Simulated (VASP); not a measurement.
# GaAs (F-43m) in VASP: further runs

Runs on GaAs. Level: PBE. Tasks: single point.

All numbers are computed with VASP 6.6.1; they aren't measurements. Logs are shortened: lines on timing, memory, paths and dates and some standing lists are left out, and cuts for length are marked.

## (1) The cell of the first run

Symmetry: F-43m, No. 216, cubic system. Conventional cell: a = 5.746 Å, b = 5.746 Å, c = 5.746 Å, α = 90.00°, β = 90.00°, γ = 90.00°. Within 3.3 Å of Ga (site symmetry -43m) lie 4 As at 2.49 Å. Within 3.3 Å of As (site symmetry -43m) lie 4 Ga at 2.49 Å.

## (2) Single point, PBE

Input file INCAR:

```
SYSTEM = GaAs
PREC = Accurate
ENCUT = 500
EDIFF = 1E-6
ISMEAR = 0
SIGMA = 0.01
LREAL = .False.
LASPH = .True.
NELM = 120
ALGO = Normal
ISIF = 2
LWAVE = .False.
LCHARG = .False.
GGA = PE
NBANDS = 16
GGA_COMPAT = .False.
```

Input file KPOINTS:

```
regular mesh
0
Gamma
  10 10 10
  0 0 0
```

Input file POSCAR:

```
GaAs
1.0
    0.0000000000      2.8729562188      2.8729562188
    2.8729562188      0.0000000000      2.8729562188
    2.8729562188      2.8729562188      0.0000000000
Ga As
1 1
Direct
    0.0000000000      0.0000000000      0.0000000000
    0.2500000000      0.2500000000      0.2500000000
```

Potentials or basis: VASP PAW PBE potentials, release 64 (Ga_d, As).

Started as:

```bash
$ cat potpaw_PBE.64/Ga_d/POTCAR potpaw_PBE.64/As/POTCAR > POTCAR
$ mpirun -np 1 vasp_std > vasp.out
```

OUTCAR:

```text
SYSTEM = GaAs
   PREC = Accurate
   ENCUT = 500
   EDIFF = 1E-6
   ISMEAR = 0
   LREAL = .False.
   LASPH = .True.
   NELM = 120
   ISIF = 2
   GGA = PE

 ion  position               nearest neighbor table
   1  0.000  0.000  0.000-   2 2.49   2 2.49   2 2.49   2 2.49
   2  0.250  0.250  0.250-   1 2.49   1 2.49   1 2.49   1 2.49

  LATTYP: Found a face centered cubic cell.
 ALAT       =     5.7459124376

  Lattice vectors:

 A1 = (   0.0000000000,   2.8729562188,   2.8729562188)
 A2 = (   2.8729562188,   0.0000000000,   2.8729562188)
 A3 = (   2.8729562188,   2.8729562188,   0.0000000000)

Analysis of symmetry for initial positions (statically):
=====================================================================
 Subroutine PRICEL returns:
 Original cell was already a primitive cell.

 Routine SETGRP: Setting up the symmetry group for a
 face centered cubic supercell.

 Subroutine GETGRP returns: Found 24 space group operations
 (whereof 24 operations were pure point group operations)
 out of a pool of 48 trial point group operations.

The static configuration has the point symmetry T_d .

Analysis of symmetry for dynamics (positions and initial velocities):
=====================================================================
 Subroutine PRICEL returns:
 Original cell was already a primitive cell.

 Routine SETGRP: Setting up the symmetry group for a
 face centered cubic supercell.

 Subroutine GETGRP returns: Found 24 space group operations
 (whereof 24 operations were pure point group operations)
 out of a pool of 48 trial point group operations.

The dynamic configuration has the point symmetry T_d .

 Subroutine INISYM returns: Found 24 space group operations
 (whereof 24 operations are pure point group operations),
 and found     1 'primitive' translations

----------------------------------------------------------------------------------------

                                     Primitive cell

  volume of cell :      47.4261

  direct lattice vectors                    reciprocal lattice vectors
     0.000000000  2.872956219  2.872956219    -0.174036763  0.174036763  0.174036763
     2.872956219  0.000000000  2.872956219     0.174036763 -0.174036763  0.174036763
     2.872956219  2.872956219  0.000000000     0.174036763  0.174036763 -0.174036763

  length of vectors
     4.062973649  4.062973649  4.062973649     0.301440516  0.301440516  0.301440516

[... 73 lines left out ...]
   ICHARG =      2    charge: 1-file 2-atom 10-const
   ISPIN  =      1    spin polarized calculation?
   LNONCOLLINEAR =      F non collinear calculations
   LSORBIT =      F    spin-orbit coupling
   LASPH  =      T    aspherical Exc in radial PAW
   ENCUT  =  500.0 eV  36.75 Ry    6.06 a.u.   7.41  7.41  7.41*2*pi/ulx,y,z
   NELM   =    120;   NELMIN=  2; NELMDL= -5     # of ELM steps
   EDIFF  = 0.1E-05   stopping-criterion for ELM
   LREAL  =      F    real-space projection
   EDIFFG = 0.1E-04   stopping-criterion for IOM
   NSW    =      0    number of steps for IOM
   IBRION =     -1    ionic relax: 0-MD 1-quasi-New 2-CG
   NFREE  =      0    steps in history (QN), initial steepest desc. (CG)
   ISIF   =      2    stress and relaxation
   ISYM   =      2    0-nonsym 1-usesym 2-fastsym
   POTIM  = 0.5000    time-step for ionic-motion
   TEBEG  =    0.0;   TEEND  =   0.0 temperature during run
   PSTRESS=    0.0 pullay stress
   NELECT =      18.0000    total number of electrons
   NUPDOWN=      -1.0000    fix difference up-down
   EMIN   =  10.00;   EMAX   =-10.00  energy-range for DOS
   EFERMI =   0.00;   METHOD = LEGACY
   ISMEAR =     0;   SIGMA  =   0.01  broadening in eV -4-tet -1-fermi 0-gaus
   EFERMI_NEDOS =   21; number of points for ismear=-14 and -15
   IALGO  =     38    algorithm
   IMIX   =      4    mixing-type and parameters
     AMIX     =   0.40;   BMIX     =  1.00
     AMIX_MAG =   1.60;   BMIX_MAG =  1.00
  volume/ion in A,a.u.               =      23.71       160.02
  Fermi-wavevector in a.u.,A,eV,Ry     =   1.185296  2.239884 19.115173  1.404926
  Thomas-Fermi vector in A             =   2.321492
   LORBIT       =      0    0 simple, 1 ext, 2 COOP (PROOUT), +10 PAW based schemes
   GGA     = PE    functional components
   LHFCALC =     F    Hartree Fock is set to
   AEXX    =    0.0000 exact exchange contribution
   IVDW    =     0    specifies the selected vdW correction
   LEPSILON=     F    determine dielectric tensor
   LRPA    =     F    only Hartree local field effects (RPA)
 non-spin polarized calculation
 Gauss-broadening in eV      SIGMA  =   0.01
  energy-cutoff  :      500.00
  volume of cell :       47.43
 maximum number of plane-waves:      1243
 NGX is ok and might be reduce to    30

 number of electron      17.9999987 magnetization

 Free energy of the ion-electron system (eV)
  ---------------------------------------------------
  ext. energy  EPLUGINS =         0.00000000
  ---------------------------------------------------
  free energy    TOTEN  =        -8.27514606 eV

  energy without entropy =       -8.27514606  energy(sigma->0) =       -8.27514606

 E-fermi :   3.5568     XC(G=0):  -9.3716

 val. band max:        3.4870773257   @ k =   0.0000   0.0000   0.0000
 cond. band min:       3.6481494827   @ k =   0.0000   0.0000   0.0000
 fundamental gap:      0.1610721569
 Fermi energy:         3.5568215114

 k-point     1 :       0.0000    0.0000    0.0000
  band No.  band energies     occupation
      1     -11.2392      2.00000
      2     -11.2392      2.00000
      3     -11.2392      2.00000
      4     -11.1713      2.00000
      5     -11.1713      2.00000
      6      -8.9007      2.00000
[... 433 lines left out ...]
      3     -11.2076      2.00000
      4     -11.1856      2.00000
      5     -11.1631      2.00000
      6      -7.2941      2.00000
[... 8 lines left out ...]
     15      15.5512      0.00000
     16      15.9805      0.00000

 [... further k-points ...]
[... 5 lines left out ...]
  --------------------------------------------------------------------------------------
  -------------------------------------------------------------------------------------
  Total        0.0359577      0.0359577      0.0359577     -0.0000000      0.0000000      0.0000000
  in kB        1.2147445      1.2147445      1.2147445     -0.0000000      0.0000000      0.0000000
  external PRESSURE =       1.2147445 kB  Pullay stress =       0.0000000 kB

 VOLUME and BASIS-vectors are now :
 -----------------------------------------------------------------------------
  energy-cutoff  :      500.00
  volume of cell :       47.43
      direct lattice vectors                 reciprocal lattice vectors
     0.000000000  2.872956219  2.872956219    -0.174036763  0.174036763  0.174036763
     2.872956219  0.000000000  2.872956219     0.174036763 -0.174036763  0.174036763
     2.872956219  2.872956219  0.000000000     0.174036763  0.174036763 -0.174036763

 POSITION                                       TOTAL-FORCE (eV/Angst)
 -----------------------------------------------------------------------------------
      0.00000      0.00000      0.00000         0.000000      0.000000      0.000000
      1.43648      1.43648      1.43648        -0.000000     -0.000000     -0.000000
 -----------------------------------------------------------------------------------
    total drift:                                0.000000      0.000000      0.000000

  FREE ENERGIE OF THE ION-ELECTRON SYSTEM (eV)
  ---------------------------------------------------
  free  energy   TOTEN  =        -8.2751460567 eV

  energy  without entropy=       -8.2751460567  energy(sigma->0) =       -8.27514606
```

stdout:

```text
POSCAR found type information on POSCAR GaAs
 POSCAR found :  2 types and       2 ions
 scaLAPACK will be used
 LDA part: xc-table for (Slater+PW92), standard interpolation
 POSCAR, INCAR and KPOINTS ok, starting setup
 FFT: planning ... GRIDC
 FFT: planning ... GRID_SOFT
 FFT: planning ... GRID
 WAVECAR not read
 entering main loop
```

Run time: 28 s. Hardware: 1 thread of Intel Xeon 8481C, shared host; peak memory 0.19 GiB.

Results:

* Free energy: -8.2751 eV
* Pressure: 0.1 GPa
* Band gap on the k mesh: 0.16 eV

Levels at points of the mesh, in eV from the valence-band top:
```csv
k point,band 7,band 8,band 9,band 10,band 11,band 12
"(0.00, 0.00, 0.00)",0.00,0.00,0.00,0.16,3.72,3.72
"(0.50, 0.00, 0.00)",-6.38,-1.07,-1.07,0.87,4.62,4.62
"(0.50, 0.50, 0.00)",-6.60,-2.51,-2.51,1.55,1.67,9.78
```

Caveat: semilocal functionals underestimate gaps, and a narrow one can read as zero.

## (3) Single point, PBE

Input file INCAR:

```
PREC = Accurate ; ENCUT = 500
EDIFF = 1E-6 ; ISMEAR = 0
SIGMA = 0.02 ; LREAL = F
LASPH = T ; NELM = 120
ALGO = Normal ; ISIF = 2
LWAVE = F ; LCHARG = F
GGA = PE ; NBANDS = 16
GGA_COMPAT = F
```

Input file KPOINTS:

```
regular mesh
0
Gamma
  12 12 12
```

POSCAR is that of step 2.

Potentials or basis: VASP PAW PBE potentials, release 64 (Ga_d, As).

Started as:

```bash
$ cat potpaw_PBE.64/Ga_d/POTCAR potpaw_PBE.64/As/POTCAR > POTCAR
$ mpirun -np 1 vasp_std > vasp.out
```

Run time: 41 s. Hardware: 1 thread of Intel Xeon 8481C, shared host; peak memory 0.2 GiB.

Results (log left out):

* Free energy: -8.2762 eV
* Pressure: 0.1 GPa
* Band gap on the k mesh: 0.16 eV

Levels at points of the mesh, in eV from the valence-band top:
```tsv
k point	band 7	band 8	band 9	band 10	band 11	band 12
(0.00, 0.00, 0.00)	0.00	0.00	0.00	0.16	3.72	3.72
(0.50, 0.00, 0.00)	-6.38	-1.07	-1.07	0.87	4.62	4.62
(0.50, 0.50, 0.00)	-6.60	-2.51	-2.51	1.55	1.68	9.79
```

Caveat: semilocal functionals underestimate gaps, and a narrow one can read as zero.
